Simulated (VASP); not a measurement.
# Ir (Im-3m) in VASP: single point with LDA

Aim: the single point of Ir with LDA.

Everything below comes from runs of VASP 6.6.1. Logs are shortened: lines on timing, memory, paths and dates and some standing lists are left out, and cuts for length are marked.

## 1. The cell of the first run

The structure is cubic, space group Im-3m (No. 229). The conventional cell has a = 3.051 Å, b = 3.051 Å, c = 3.051 Å, α = 90.00°, β = 90.00°, γ = 90.00°. Within 3.5 Å of Ir (site symmetry m-3m) lie 14 Ir at 2.64 to 3.05 Å.

This isn't the form of Ir at room conditions, which is fcc.

## 2. Single point, LDA

Input file INCAR:

```
SYSTEM = Ir
PREC = Accurate
ENCUT = 560
EDIFF = 1E-6
ISMEAR = 0
SIGMA = 0.1
LREAL = .False.
LASPH = .True.
NELM = 120
ALGO = Normal
ISIF = 2
LWAVE = .False.
LCHARG = .True.
LELF = .True.
LVHAR = .True.
NBANDS = 14
GGA_COMPAT = .False.
```

Input file KPOINTS:

```
Automatic mesh
0
Gamma
  8 8 8
  0 0 0
```

Input file POSCAR:

```
Ir
1.0
   -1.5254903019      1.5254903019      1.5254903019
    1.5254903019     -1.5254903019      1.5254903019
    1.5254903019      1.5254903019     -1.5254903019
Ir
1
Direct
    0.0000000000      0.0000000000      0.0000000000
```

Potentials or basis: VASP PAW LDA potentials, release 64 (Ir_sv_GW).

On the command line:

```bash
$ cat potpaw_LDA.64/Ir_sv_GW/POTCAR > POTCAR
$ mpirun -np 1 vasp_std > vasp.out
```

OUTCAR:

```text
SYSTEM = Ir
   PREC = Accurate
   ENCUT = 560
   EDIFF = 1E-6
   ISMEAR = 0
   LREAL = .False.
   LASPH = .True.
   NELM = 120
   ISIF = 2

 ion  position               nearest neighbor table
   1  0.000  0.000  0.000-

  LATTYP: Found a body centered cubic cell.
 ALAT       =     3.0509806038

  Lattice vectors:

 A1 = (  -1.5254903019,   1.5254903019,   1.5254903019)
 A2 = (   1.5254903019,  -1.5254903019,   1.5254903019)
 A3 = (   1.5254903019,   1.5254903019,  -1.5254903019)

Analysis of symmetry for initial positions (statically):
=====================================================================
 Subroutine PRICEL returns:
 Original cell was already a primitive cell.

 Routine SETGRP: Setting up the symmetry group for a
 body centered cubic supercell.

 Subroutine GETGRP returns: Found 48 space group operations
 (whereof 48 operations were pure point group operations)
 out of a pool of 48 trial point group operations.

The static configuration has the point symmetry O_h .

Analysis of symmetry for dynamics (positions and initial velocities):
=====================================================================
 Subroutine PRICEL returns:
 Original cell was already a primitive cell.

 Routine SETGRP: Setting up the symmetry group for a
 body centered cubic supercell.

 Subroutine GETGRP returns: Found 48 space group operations
 (whereof 48 operations were pure point group operations)
 out of a pool of 48 trial point group operations.

The dynamic configuration has the point symmetry O_h .

 Subroutine INISYM returns: Found 48 space group operations
 (whereof 48 operations are pure point group operations),
 and found     1 'primitive' translations

----------------------------------------------------------------------------------------

                                     Primitive cell

  volume of cell :      14.2000

  direct lattice vectors                    reciprocal lattice vectors
    -1.525490302  1.525490302  1.525490302     0.000000000  0.327763473  0.327763473
     1.525490302 -1.525490302  1.525490302     0.327763473  0.000000000  0.327763473
     1.525490302  1.525490302 -1.525490302     0.327763473  0.327763473  0.000000000

  length of vectors
     2.642226709  2.642226709  2.642226709     0.463527549  0.463527549  0.463527549

  position of ions in fractional coordinates (direct lattice)
     0.000000000  0.000000000  0.000000000

  ion indices of the primitive-cell ions
   primitive index   ion index
                 1           1

----------------------------------------------------------------------------------------

 KPOINTS: Automatic mesh

Automatic generation of k-mesh.
 Grid dimensions read from file:
 generate k-points for:    8    8    8

 Generating k-lattice:

  Cartesian coordinates                     Fractional coordinates (reciprocal lattice)
     0.000000000  0.040970434  0.040970434     0.125000000  0.000000000  0.000000000
     0.040970434  0.000000000  0.040970434     0.000000000  0.125000000  0.000000000
     0.040970434  0.040970434  0.000000000     0.000000000  0.000000000  0.125000000

  Length of vectors
     0.057940944  0.057940944  0.057940944

  Shift w.r.t. Gamma in fractional coordinates (k-lattice)
     0.000000000  0.000000000  0.000000000

 Subroutine IBZKPT returns following result:
 ===========================================

 Found     29 irreducible k-points:

 Following reciprocal coordinates:
            Coordinates               Weight
  0.000000  0.000000  0.000000      1.000000
  0.125000  0.000000  0.000000     12.000000
  0.250000  0.000000  0.000000     12.000000
  0.375000  0.000000  0.000000     12.000000
  0.500000  0.000000  0.000000      6.000000
  0.125000  0.125000  0.000000     24.000000
[... 16 lines left out ...]
 -0.250000  0.250000  0.250000      6.000000
 -0.375000  0.375000  0.250000     24.000000
 [... further k-points ...]
   k-points           NKPTS =     29   k-points in BZ     NKDIM =     29   number of bands    NBANDS=     14
   number of dos      NEDOS =    301   number of ions     NIONS =      1
   total plane-waves  NPLWV =   8000
   dimension x,y,z NGX =    20 NGY =   20 NGZ =   20
   dimension x,y,z NGXF=    40 NGYF=   40 NGZF=   40
   ions per type =               1
   NGX,Y,Z   is equivalent  to a cutoff of  12.58, 12.58, 12.58 a.u.
   NGXF,Y,Z  is equivalent  to a cutoff of  25.17, 25.17, 25.17 a.u.
 SYSTEM =  Ir
   PREC   = accura    normal or accurate (medium, high low for compatibility)
   ISTART =      0    job   : 0-new  1-cont  2-samecut
   ICHARG =      2    charge: 1-file 2-atom 10-const
   ISPIN  =      1    spin polarized calculation?
   LNONCOLLINEAR =      F non collinear calculations
   LSORBIT =      F    spin-orbit coupling
   LASPH  =      T    aspherical Exc in radial PAW
   ENCUT  =  560.0 eV  41.16 Ry    6.42 a.u.   5.10  5.10  5.10*2*pi/ulx,y,z
   NELM   =    120;   NELMIN=  2; NELMDL= -5     # of ELM steps
   EDIFF  = 0.1E-05   stopping-criterion for ELM
   LREAL  =      F    real-space projection
   EDIFFG = 0.1E-04   stopping-criterion for IOM
   NSW    =      0    number of steps for IOM
   IBRION =     -1    ionic relax: 0-MD 1-quasi-New 2-CG
   NFREE  =      0    steps in history (QN), initial steepest desc. (CG)
   ISIF   =      2    stress and relaxation
   ISYM   =      2    0-nonsym 1-usesym 2-fastsym
   POTIM  = 0.5000    time-step for ionic-motion
   TEBEG  =    0.0;   TEEND  =   0.0 temperature during run
   PSTRESS=    0.0 pullay stress
   NELECT =      17.0000    total number of electrons
   NUPDOWN=      -1.0000    fix difference up-down
   EMIN   =  10.00;   EMAX   =-10.00  energy-range for DOS
   EFERMI =   0.00;   METHOD = LEGACY
   ISMEAR =     0;   SIGMA  =   0.10  broadening in eV -4-tet -1-fermi 0-gaus
   EFERMI_NEDOS =   21; number of points for ismear=-14 and -15
   IALGO  =     38    algorithm
   IMIX   =      4    mixing-type and parameters
     AMIX     =   0.40;   BMIX     =  1.00
     AMIX_MAG =   1.60;   BMIX_MAG =  1.00
  volume/ion in A,a.u.               =      14.20        95.83
  Fermi-wavevector in a.u.,A,eV,Ry     =   1.738315  3.284938 41.113233  3.021737
  Thomas-Fermi vector in A             =   2.811370
   LORBIT       =      0    0 simple, 1 ext, 2 COOP (PROOUT), +10 PAW based schemes
   GGA     = CA    functional components
   LHFCALC =     F    Hartree Fock is set to
   AEXX    =    0.0000 exact exchange contribution
   IVDW    =     0    specifies the selected vdW correction
   LEPSILON=     F    determine dielectric tensor
   LRPA    =     F    only Hartree local field effects (RPA)
 non-spin polarized calculation
 Gauss-broadening in eV      SIGMA  =   0.10
  energy-cutoff  :      560.00
  volume of cell :       14.20
 maximum number of plane-waves:       438
   NGX = 11   NGY = 11   NGZ = 11

 number of electron      17.0000000 magnetization

 Free energy of the ion-electron system (eV)
  ---------------------------------------------------
  ext. energy  EPLUGINS =         0.00000000
  ---------------------------------------------------
  free energy    TOTEN  =       -10.20455583 eV

  energy without entropy =      -10.19010559  energy(sigma->0) =      -10.19733071

 E-fermi :  12.3370     XC(G=0): -14.7463

 val. band max:       12.3233894631   @ k =  -0.3750  -0.3750   0.1250
 cond. band min:      12.3662572371   @ k =   0.2500   0.2500   0.1250
 fundamental gap:      0.0428677740
 Fermi energy:        12.3370127824

 k-point     1 :       0.0000    0.0000    0.0000
  band No.  band energies     occupation
      1     -79.7460      2.00000
      2     -36.4280      2.00000
      3     -36.4280      2.00000
      4     -36.4280      2.00000
      5       1.5431      2.00000
      6       8.5979      2.00000
      7       8.5979      2.00000
      8       8.5979      2.00000
      9      11.7889      2.00000
     10      11.7889      2.00000
     11      28.5564      0.00000
     12      28.5564      0.00000
     13      28.5564      0.00000
     14      40.6825      0.00000

 k-point     2 :       0.1250    0.0000    0.0000
  band No.  band energies     occupation
      1     -79.7350      2.00000
      2     -36.5505      2.00000
      3     -36.4686      2.00000
      4     -36.4276      2.00000
      5       2.2582      2.00000
      6       8.2729      2.00000
      7       8.5559      2.00000
      8       9.2422      2.00000
      9      11.4018      2.00000
     10      11.8134      2.00000
     11      28.9112      0.00000
     12      29.4875      0.00000
     13      29.6970      0.00000
     14      36.5511      0.00000

 k-point     3 :       0.2500    0.0000    0.0000
  band No.  band energies     occupation
      1     -79.7095      2.00000
      2     -36.8411      2.00000
      3     -36.5671      2.00000
      4     -36.4271      2.00000
      5       3.8986      2.00000
      6       7.5659      2.00000
      7       8.5140      2.00000
      8      11.0318      2.00000
      9      11.2228      2.00000
     10      11.9406      2.00000
     11      28.1000      0.00000
     12      28.2112      0.00000
     13      32.7656      0.00000
     14      35.8295      0.00000

 k-point     4 :       0.3750    0.0000    0.0000
  band No.  band energies     occupation
      1     -79.6833      2.00000
      2     -37.1215      2.00000
      3     -36.6641      2.00000
      4     -36.4265      2.00000
      5       4.6691      2.00000
      6       6.9435      2.00000
      7      10.0935      2.00000
      8      11.6527      2.00000
      9      12.1780      1.97545
     10      13.3864      0.00000
     11      23.4758      0.00000
     12      25.9504      0.00000
     13      31.3733      0.00000
     14      36.8759      0.00000

 k-point     5 :       0.5000    0.0000    0.0000
  band No.  band energies     occupation
      1     -79.6732      2.00000
      2     -37.2362      2.00000
      3     -36.7042      2.00000
      4     -36.4269      2.00000
      5       4.6175      2.00000
      6       6.7052      2.00000
      7      11.6066      2.00000
      8      12.2823      1.56082
      9      12.3160      1.23397
     10      14.6968      0.00000
     11      20.6204      0.00000
[... 276 lines left out ...]
 k-point    22 :       0.2500    0.2500    0.2500
  band No.  band energies     occupation
      1     -79.6682      2.00000
      2     -36.8278      2.00000
      3     -36.8278      2.00000
      4     -36.8278      2.00000
      5       7.4968      2.00000
      6       7.4968      2.00000
      7       7.4968      2.00000
      8      12.4219      0.23010
      9      12.4219      0.23010
     10      17.8897      0.00000
     11      23.0428      0.00000
     12      23.0428      0.00000
     13      23.0428      0.00000
     14      40.1654      0.00000

 k-point    23 :      -0.2500    0.2500    0.2500
  band No.  band energies     occupation
      1     -79.6770      2.00000
      2     -36.8507      2.00000
      3     -36.7158      2.00000
      4     -36.7158      2.00000
      5       5.8686      2.00000
      6       7.8039      2.00000
      7       9.4550      2.00000
      8       9.4550      2.00000
      9      10.8897      2.00000
     10      13.0687      0.00000
     11      27.4034      0.00000
     12      30.7447      0.00000
     13      30.7447      0.00000
     14      31.4613      0.00000

 k-point    24 :      -0.3750    0.3750    0.2500
  band No.  band energies     occupation
      1     -79.6539      2.00000
      2     -37.0347      2.00000
      3     -36.8188      2.00000
      4     -36.7350      2.00000
      5       6.3103      2.00000
      6       6.9465      2.00000
      7       9.4605      2.00000
      8      10.2793      2.00000
      9      12.8992      0.00000
     10      14.7026      0.00000
     11      24.6430      0.00000
     12      27.4241      0.00000
     13      29.3519      0.00000
     14      32.5834      0.00000

 [... further k-points ...]

------------------------ aborting loop because EDIFF is reached ----------------------------------------

  FORCE on cell =-STRESS in cart. coord.  units (eV):
  Direction    XX          YY          ZZ          XY          YZ          ZX
  --------------------------------------------------------------------------------------
  -------------------------------------------------------------------------------------
  Total        0.2539220      0.2539220      0.2539220     -0.0000000      0.0000000     -0.0000000
  in kB       28.6498651     28.6498651     28.6498651     -0.0000000      0.0000000     -0.0000000
  external PRESSURE =      28.6498651 kB  Pullay stress =       0.0000000 kB

 VOLUME and BASIS-vectors are now :
 -----------------------------------------------------------------------------
  energy-cutoff  :      560.00
  volume of cell :       14.20
      direct lattice vectors                 reciprocal lattice vectors
    -1.525490302  1.525490302  1.525490302     0.000000000  0.327763473  0.327763473
     1.525490302 -1.525490302  1.525490302     0.327763473  0.000000000  0.327763473
     1.525490302  1.525490302 -1.525490302     0.327763473  0.327763473  0.000000000

 POSITION                                       TOTAL-FORCE (eV/Angst)
 -----------------------------------------------------------------------------------
      0.00000      0.00000      0.00000         0.000000      0.000000      0.000000
 -----------------------------------------------------------------------------------
    total drift:                                0.000000     -0.000000      0.000000

  FREE ENERGIE OF THE ION-ELECTRON SYSTEM (eV)
  ---------------------------------------------------
  free  energy   TOTEN  =       -10.2045558297 eV

  energy  without entropy=      -10.1901055910  energy(sigma->0) =      -10.19733071
```

Wall time 6 s (1 thread of Intel Xeon Platinum 8488C (Sapphire Rapids), shared host); peak memory 0.12 GiB.

What came out:

| Item | Value |
| --- | --- |
| Free energy | -10.2046 eV |
| Pressure | 2.9 GPa |
| Band gap on the k mesh | zero (an odd number of electrons rules out a gap without spin polarisation) |

Caveat: the k points lie up to 0.36 Å⁻¹ apart, too coarse for converged energies and pressures of a metal; spin-orbit coupling is left out, which moves the levels of the heavy elements.

The gap in the log of VASP goes by the Fermi energy; the results here count the filled bands.